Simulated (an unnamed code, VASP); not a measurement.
One calculation of SrTiO3, two programs

INCAR

```
SYSTEM = SrTiO3
  PREC = Accurate
  ENCUT = 520
  EDIFF = 1E-6
  ISMEAR = 0
  SIGMA = 0.05
  LREAL = .False.
  LASPH = .True.
  NELM = 100
  ALGO = Normal
  ISIF = 2
  LWAVE = .False.
  LCHARG = .True.
  GGA = PS
  LELF = .True.
  LVHAR = .True.
  NBANDS = 28
```

KPOINTS

```
regular mesh
0
Gamma
  8 8 8
  0 0 0
```

The input POSCAR:

```
SrTiO3
1.0
    4.0370371406      0.0000000000      0.0000000000
    0.0000000000      3.7452031304      0.0000000000
    0.0000000000      0.0000000000      3.8911201355
Sr Ti O
1 1 3
Direct
    0.0000000000      0.0000000000      0.0000000000
    0.5000000000      0.5000000000      0.5000000000
    0.0000000000      0.5000000000      0.5000000000
    0.5000000000      0.0000000000      0.5000000000
    0.5000000000      0.5000000000      0.0000000000
```

Input for the unnamed code:

```yaml
crystal:
  lattice:
    - [4.0370371406, 0.0, 0.0]
    - [0.0, 3.7452031304, 0.0]
    - [0.0, 0.0, 3.8911201355]
  atoms:
    - { symbol: Sr, position: [0.0, 0.0, 0.0] }
    - { symbol: Ti, position: [0.5, 0.5, 0.5] }
    - { symbol: O, position: [0.0, 0.5, 0.5] }
    - { symbol: O, position: [0.5, 0.0, 0.5] }
    - { symbol: O, position: [0.5, 0.5, 0.0] }
basis:
  ecutwfc: 420
kpoints:
  mp_grid: { grid: [8, 8, 8] }
hamiltonian:
  xc: pbesol
scf:
  occupations: { method: gaussian, width: 0.05 }
output:
  forces: true
  stress: true
  eigenvalues: true
  write_density: true
  write_potential: true
  elf: true
  volumetric_format: npy
```

Change from the starting cell: strain +0.0375 x Voigt [1, -1, 0, 0, 0, 0], atoms carried along.

Alike in both runs: task single point; functional PBEsol; k mesh 8 × 8 × 8; occupations gaussian, width 0.05 eV; no spin polarisation.

|  | VASP | unnamed code |
| --- | --- | --- |
| version | VASP 6.6.1 | unnamed code |
| potentials or method | VASP PAW PBE potentials, release 64 (Sr_sv, Ti_sv, O) | scalar-relativistic, plane waves, PAW |
| plane-wave cutoff (eV) | 520 | 420 |
| valence electrons in the cell | 40 | 40 |

```csv
,VASP,unnamed code,unnamed code less VASP
gap on the k mesh at the Fermi level (eV),1.68,1.72,+0.036
least direct gap on the mesh (eV),2.06,2.09,+0.025
pressure (GPa),2.2,1.5,-0.70
"traceless stress, the component that is largest in VASP (GPa)",10.23,10.11,-0.122
```

VASP's potentials were made for PBE, not for PBEsol.

Run times:

|  | unnamed code | VASP |
| --- | --- | --- |
| wall time | 17 s | not given |
| run on | 1 thread | 1 core |
| processor | Arm Neoverse V1 | Intel Xeon 6975P-C (Granite Rapids) |
| launch command | `dft run input.yaml --threads 1 --pin off --max-ram 2560MiB --backend cpu --events-out ev --progress --plain --runs-dir out` | `mpirun -np 1 vasp_std > vasp.out` |

Each time is that of a single run on a shared host, so it is rough. A time includes anything else that the run computed. The unnamed code was a development build.
